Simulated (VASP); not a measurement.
Write the native input for VASP 6.6.1 that does the following.

| Item | Value |
| --- | --- |
| Task | single point |
| Functional | PBE |
| Potentials or basis | VASP PAW PBE potentials, release 64 (Ge_d, N) |
| Cutoff | 600 eV |
| k mesh | 3 × 3 × 4 |
| Occupations | gaussian, width 0.2 eV |
| Spin | no spin polarisation |
| Dipole correction | no |
| Further INCAR settings | ALGO = Normal; EDIFF = 1e-06; NBANDS = 44 |

The structure of Ge4N3 lies in POSCAR:

```
Ge4N3
1.0
    5.4583596750      0.0000000028      0.0000000000
   -2.7291798399      4.7270781402      0.0000000000
    0.0000000000      0.0000000000      3.8376752290
Ge N
4 3
Direct
    0.5000000000      0.0000000000      0.6410434444
    0.0000000000      0.5000000000      0.6410434444
    0.5000000000      0.5000000000      0.6410434444
    0.0000000000      0.0000000000      0.1463131421
    0.5000000000      0.0000000000      0.1409620349
    0.0000000000      0.5000000000      0.1409620349
    0.5000000000      0.5000000000      0.1409620349
```

The cell was generated, and may not be a known phase.

One way to write it, as run:

INCAR

```
SYSTEM = Ge4N3
  ALGO = Normal
  EDIFF = 1E-6
  ENCUT = 600
  GGA = PE
  GGA_COMPAT = .FALSE.
  ISIF = 2
  ISMEAR = 0
  LASPH = .TRUE.
  LCHARG = .FALSE.
  LREAL = .FALSE.
  LWAVE = .FALSE.
  NBANDS = 44
  NELM = 120
  PREC = Accurate
  SIGMA = 0.2
```

KPOINTS

```
k-points
0
G
  3 3 4
  0 0 0
```

Potentials or basis: VASP PAW PBE potentials, release 64 (Ge_d, N).

The run is started by

```sh
$ cat potpaw_PBE.64/Ge_d/POTCAR potpaw_PBE.64/N/POTCAR > POTCAR
$ mpirun -np 1 vasp_std > vasp.out
```

It gave:

```yaml
Pressure: -0.4 GPa
Largest_force: 0.019 eV/Å
Band_gap_on_the_k_mesh: zero (an odd number of electrons rules out a gap without spin polarisation)
```

Caveat: the k points lie up to 0.44 Å⁻¹ apart, too coarse for converged energies and pressures of a metal; an odd number of electrons without spin polarisation forces a metal; a magnetic or distorted state may lie lower.

Wall time 59 s on 1 thread of Intel Xeon 8481C, with other jobs on the host, peak memory 0.26 GiB.
